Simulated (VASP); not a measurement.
# MoS2 in VASP: single point with PBEsol+D3(BJ)

Aim: the single point of MoS2 with PBEsol+D3(BJ).

Program: VASP 6.6.1. These are calculated values, not measurements. Logs are shortened: lines on timing, memory, paths and dates and some standing lists are left out, and cuts for length are marked.

**1. The cell of the first run**

The cell holds a slab with vacuum, 3 atoms: a = 3.173 Å, b = 3.173 Å, c = 25.900 Å, α = 90.00°, β = 90.00°, γ = 120.00°.

**2. Single point, PBEsol+D3(BJ)**

File INCAR:

```
PREC = Accurate
ENCUT = 400
EDIFF = 1E-6
ISMEAR = 0
SIGMA = 0.04
LREAL = F
LASPH = T
NELM = 120
ALGO = Normal
ISIF = 2
LWAVE = F
LCHARG = T
LDIPOL = T
IDIPOL = 3
DIPOL = 0.5 0.5 0.363
GGA = PS
IVDW = 12
LELF = T
LVHAR = T
LVACPOTAV = T
NBANDS = 20
GGA_COMPAT = F
NELMDL = -8
```

File KPOINTS:

```
regular mesh
0
Gamma
  12 12 1
```

File POSCAR:

```
MoS2
1.0
    3.1734744724      0.0000000000      0.0000000000
   -1.5867372362      2.7483095113      0.0000000000
    0.0000000000      0.0000000000     25.9000000000
S Mo
2 1
Direct
    0.6666666667      0.3333333333      0.3038547497
    0.6666666667      0.3333333333      0.4228729361
    0.3333333333      0.6666666667      0.3634798310
```

Potentials or basis: VASP PAW PBE potentials, release 64 (S, Mo_sv).

The run is started by

```
cat potpaw_PBE.64/S/POTCAR potpaw_PBE.64/Mo_sv/POTCAR > POTCAR
mpirun -np 1 vasp_std > vasp.out
```

OUTCAR:

```text
PREC = Accurate
   ENCUT = 400
   EDIFF = 1E-6
   ISMEAR = 0
   LREAL = F
   LASPH = T
   NELM = 120
   ISIF = 2
   GGA = PS
   IVDW = 12
   NELMDL = -8
 IVDW          = 12

 ion  position               nearest neighbor table
   1  0.667  0.333  0.304-   3 2.40   3 2.40   3 2.40
   2  0.667  0.333  0.423-   3 2.39   3 2.39   3 2.39
   3  0.333  0.667  0.363-   2 2.39   2 2.39   2 2.39   1 2.40   1 2.40   1 2.40

  LATTYP: Found a hexagonal cell.
 ALAT       =     3.1734744724
 C/A-ratio  =     8.1614017145

  Lattice vectors:

 A1 = (   3.1734744724,   0.0000000000,   0.0000000000)
 A2 = (  -1.5867372362,   2.7483095113,   0.0000000000)
 A3 = (   0.0000000000,   0.0000000000,  25.9000000000)

Analysis of symmetry for initial positions (statically):
=====================================================================
 Subroutine PRICEL returns:
 Original cell was already a primitive cell.

 Routine SETGRP: Setting up the symmetry group for a
 hexagonal supercell.

 Subroutine GETGRP returns: Found  6 space group operations
 (whereof  6 operations were pure point group operations)
 out of a pool of 24 trial point group operations.

The static configuration has the point symmetry C_3v.

Analysis of symmetry for dynamics (positions and initial velocities):
=====================================================================
 Subroutine PRICEL returns:
 Original cell was already a primitive cell.

 Routine SETGRP: Setting up the symmetry group for a
 hexagonal supercell.

 Subroutine GETGRP returns: Found  6 space group operations
 (whereof  6 operations were pure point group operations)
 out of a pool of 24 trial point group operations.

The dynamic configuration has the point symmetry C_3v.

 Subroutine INISYM returns: Found  6 space group operations
 (whereof  6 operations are pure point group operations),
 and found     1 'primitive' translations

----------------------------------------------------------------------------------------

                                     Primitive cell

  volume of cell :     225.8918

  direct lattice vectors                    reciprocal lattice vectors
     3.173474472  0.000000000  0.000000000     0.315112035  0.181930018  0.000000000
    -1.586737236  2.748309511  0.000000000     0.000000000  0.363860037  0.000000000
     0.000000000  0.000000000 25.900000000     0.000000000  0.000000000  0.038610039

  length of vectors
     3.173474472  3.173474472 25.900000000     0.363860037  0.363860037  0.038610039

  position of ions in fractional coordinates (direct lattice)
     0.666666667  0.333333333  0.303854750
     0.666666667  0.333333333  0.422872936
     0.333333333  0.666666667  0.363479831

  ion indices of the primitive-cell ions
   primitive index   ion index
                 1           1
                 2           2
                 3           3

----------------------------------------------------------------------------------------

 KPOINTS: regular mesh

Automatic generation of k-mesh.
 Grid dimensions read from file:
 generate k-points for:   12   12    1

 Generating k-lattice:

  Cartesian coordinates                     Fractional coordinates (reciprocal lattice)
     0.026259336  0.015160835  0.000000000     0.083333333  0.000000000  0.000000000
     0.000000000  0.030321670  0.000000000     0.000000000  0.083333333  0.000000000
     0.000000000  0.000000000  0.038610039     0.000000000  0.000000000  1.000000000

  Length of vectors
     0.030321670  0.030321670  0.038610039

  Shift w.r.t. Gamma in fractional coordinates (k-lattice)
     0.000000000  0.000000000  0.000000000

 Subroutine IBZKPT returns following result:
 ===========================================

 Found     19 irreducible k-points:

 Following reciprocal coordinates:
            Coordinates               Weight
  0.000000  0.000000  0.000000      1.000000
  0.083333  0.000000  0.000000      6.000000
  0.166667  0.000000  0.000000      6.000000
  0.250000  0.000000  0.000000      6.000000
  0.333333  0.000000  0.000000      6.000000
  0.416667  0.000000  0.000000      6.000000
[... 11 lines left out ...]
  0.333333  0.250000  0.000000     12.000000
  0.333333  0.333333  0.000000      2.000000
   k-points           NKPTS =     19   k-points in BZ     NKDIM =     19   number of bands    NBANDS=     20
   number of dos      NEDOS =    301   number of ions     NIONS =      3
   total plane-waves  NPLWV = 103680
   dimension x,y,z NGX =    24 NGY =   24 NGZ =  180
   dimension x,y,z NGXF=    48 NGYF=   48 NGZF=  360
   ions per type =               2   1
   NGX,Y,Z   is equivalent  to a cutoff of  12.57, 12.57, 11.55 a.u.
   NGXF,Y,Z  is equivalent  to a cutoff of  25.15, 25.15, 23.11 a.u.
 SYSTEM =  unknown system
   PREC   = accura    normal or accurate (medium, high low for compatibility)
   ISTART =      0    job   : 0-new  1-cont  2-samecut
   ICHARG =      2    charge: 1-file 2-atom 10-const
   ISPIN  =      1    spin polarized calculation?
   LNONCOLLINEAR =      F non collinear calculations
   LSORBIT =      F    spin-orbit coupling
   LASPH  =      T    aspherical Exc in radial PAW
   ENCUT  =  400.0 eV  29.40 Ry    5.42 a.u.   5.18  5.18 42.24*2*pi/ulx,y,z
   NELM   =    120;   NELMIN=  2; NELMDL= -8     # of ELM steps
   EDIFF  = 0.1E-05   stopping-criterion for ELM
   LREAL  =      F    real-space projection
   EDIFFG = 0.1E-04   stopping-criterion for IOM
   NSW    =      0    number of steps for IOM
   IBRION =     -1    ionic relax: 0-MD 1-quasi-New 2-CG
   NFREE  =      0    steps in history (QN), initial steepest desc. (CG)
   ISIF   =      2    stress and relaxation
   ISYM   =      2    0-nonsym 1-usesym 2-fastsym
   POTIM  = 0.5000    time-step for ionic-motion
   TEBEG  =    0.0;   TEEND  =   0.0 temperature during run
   PSTRESS=    0.0 pullay stress
   NELECT =      26.0000    total number of electrons
   NUPDOWN=      -1.0000    fix difference up-down
   EMIN   =  10.00;   EMAX   =-10.00  energy-range for DOS
   EFERMI =   0.00;   METHOD = LEGACY
   ISMEAR =     0;   SIGMA  =   0.04  broadening in eV -4-tet -1-fermi 0-gaus
   EFERMI_NEDOS =   21; number of points for ismear=-14 and -15
   IALGO  =     38    algorithm
   IMIX   =      4    mixing-type and parameters
     AMIX     =   0.40;   BMIX     =  1.00
     AMIX_MAG =   1.60;   BMIX_MAG =  1.00
  volume/ion in A,a.u.               =      75.30       508.13
  Fermi-wavevector in a.u.,A,eV,Ry     =   0.796341  1.504867  8.628259  0.634159
  Thomas-Fermi vector in A             =   1.902845
   LORBIT       =      0    0 simple, 1 ext, 2 COOP (PROOUT), +10 PAW based schemes
   GGA     = PS    functional components
   LHFCALC =     F    Hartree Fock is set to
   AEXX    =    0.0000 exact exchange contribution
   IVDW    =    12    specifies the selected vdW correction
   LEPSILON=     F    determine dielectric tensor
   LRPA    =     F    only Hartree local field effects (RPA)
 non-spin polarized calculation
 Gauss-broadening in eV      SIGMA  =   0.04
  energy-cutoff  :      400.00
  volume of cell :      225.89
 maximum number of plane-waves:      4135
 NGX is ok and might be reduce to    24
   NGX = 11   NGY = 11   NGZ = 85

 dipolmoment           0.000000      0.000000     -0.000002 electrons x Angstroem

 number of electron      26.0000000 magnetization

 dipolmoment           0.000000      0.000000      0.000248 electrons x Angstroem

 Free energy of the ion-electron system (eV)
  ---------------------------------------------------
  ext. energy  EPLUGINS =         0.00000000
  ---------------------------------------------------
  free energy    TOTEN  =       -23.41252300 eV

  energy without entropy =      -23.41252300  energy(sigma->0) =      -23.41252300

 E-fermi :  -2.6245     XC(G=0):  -2.9708

 val. band max:       -2.8980135756   @ k =   0.0000   0.0000   0.0000
 cond. band min:      -1.3114806515   @ k =   0.3333   0.3333   0.0000
 fundamental gap:      1.5865329241
 Fermi energy:        -2.6244743150

 k-point     1 :       0.0000    0.0000    0.0000
  band No.  band energies     occupation
      1     -63.6844      2.00000
      2     -37.8785      2.00000
      3     -37.6576      2.00000
      4     -37.6576      2.00000
      5     -17.1147      2.00000
      6     -15.7148      2.00000
[... 12 lines left out ...]
     19       2.7389      0.00000
     20       3.1084      0.00000

 k-point     2 :       0.0833    0.0000    0.0000
  band No.  band energies     occupation
      1     -63.6817      2.00000
      2     -37.8731      2.00000
      3     -37.6846      2.00000
      4     -37.6637      2.00000
      5     -17.0091      2.00000
      6     -15.6738      2.00000
[... 12 lines left out ...]
     19       2.8752      0.00000
     20       3.2958      0.00000

 k-point     3 :       0.1667    0.0000    0.0000
  band No.  band energies     occupation
      1     -63.6744      2.00000
      2     -37.8585      2.00000
      3     -37.7581      2.00000
      4     -37.6804      2.00000
      5     -16.7091      2.00000
      6     -15.5573      2.00000
[... 12 lines left out ...]
     19       3.2734      0.00000
     20       3.7203      0.00000

 k-point     4 :       0.2500    0.0000    0.0000
  band No.  band energies     occupation
      1     -63.6644      2.00000
      2     -37.8573      2.00000
      3     -37.8386      2.00000
      4     -37.7032      2.00000
      5     -16.2655      2.00000
      6     -15.3865      2.00000
[... 314 lines left out ...]
 k-point    18 :       0.3333    0.2500    0.0000
  band No.  band energies     occupation
      1     -63.6408      2.00000
      2     -37.9837      2.00000
      3     -37.8623      2.00000
      4     -37.7911      2.00000
      5     -14.9947      2.00000
      6     -14.8685      2.00000
[... 12 lines left out ...]
     19       5.3040      0.00000
     20       6.3993      0.00000

 k-point    19 :       0.3333    0.3333    0.0000
  band No.  band energies     occupation
      1     -63.6394      2.00000
      2     -37.9550      2.00000
      3     -37.9073      2.00000
      4     -37.7884      2.00000
      5     -14.9145      2.00000
      6     -14.8275      2.00000
[... 12 lines left out ...]
     19       4.7175      0.00000
     20       6.6949      0.00000

------------------------ aborting loop because EDIFF is reached ----------------------------------------

 Edisp (eV)   -0.72483

 E8    (eV) :    -0.4753

  FORCE on cell =-STRESS in cart. coord.  units (eV):
  Direction    XX          YY          ZZ          XY          YZ          ZX
  --------------------------------------------------------------------------------------
  -------------------------------------------------------------------------------------
  Total      -1.66855    -1.66855     0.09249    -0.00000     0.00000     0.00000
  in kB     -11.83448   -11.83448     0.65602    -0.00000     0.00000     0.00000
  external pressure =       -7.67 kB  Pullay stress =        0.00 kB

 VOLUME and BASIS-vectors are now :
 -----------------------------------------------------------------------------
  energy-cutoff  :      400.00
  volume of cell :      225.89
      direct lattice vectors                 reciprocal lattice vectors
     3.173474472  0.000000000  0.000000000     0.315112035  0.181930018  0.000000000
    -1.586737236  2.748309511  0.000000000     0.000000000  0.363860037  0.000000000
     0.000000000  0.000000000 25.900000000     0.000000000  0.000000000  0.038610039

 POSITION                                       TOTAL-FORCE (eV/Angst)
 -----------------------------------------------------------------------------------
      1.58674      0.91610      7.86984        -0.000000      0.000000     -0.020393
      1.58674      0.91610     10.95241        -0.000000      0.000000      0.114344
     -0.00000      1.83221      9.41413         0.000000     -0.000000     -0.093952
 -----------------------------------------------------------------------------------
    total drift:                                0.000000     -0.000000      0.000196

  FREE ENERGIE OF THE ION-ELECTRON SYSTEM (eV)
  ---------------------------------------------------
  free  energy   TOTEN  =       -24.1373515323 eV

  energy  without entropy=      -24.1373515323  energy(sigma->0) =      -24.13735153

 vacuum level on the upper side and lower side of the slab         3.020         3.014
```

It took 2.1 min on 1 thread of Intel Xeon 8481C, shared host; peak memory 0.31 GiB.

What came out:

```
Free energy                : -24.1374 eV
Largest force              : 0.114 eV/Å
Band gap on the k mesh     : 1.59 eV (least direct gap 1.68 eV)
Dispersion energy per atom : -0.242 eV
```

Forces in eV/Å, atoms in the order of the input:
```
S    0.000  0.000 -0.020
S    0.000  0.000  0.114
Mo   0.000  0.000 -0.094
```

Caveat: the PAW data sets were made with another functional, which shifts forces and pressure a little.
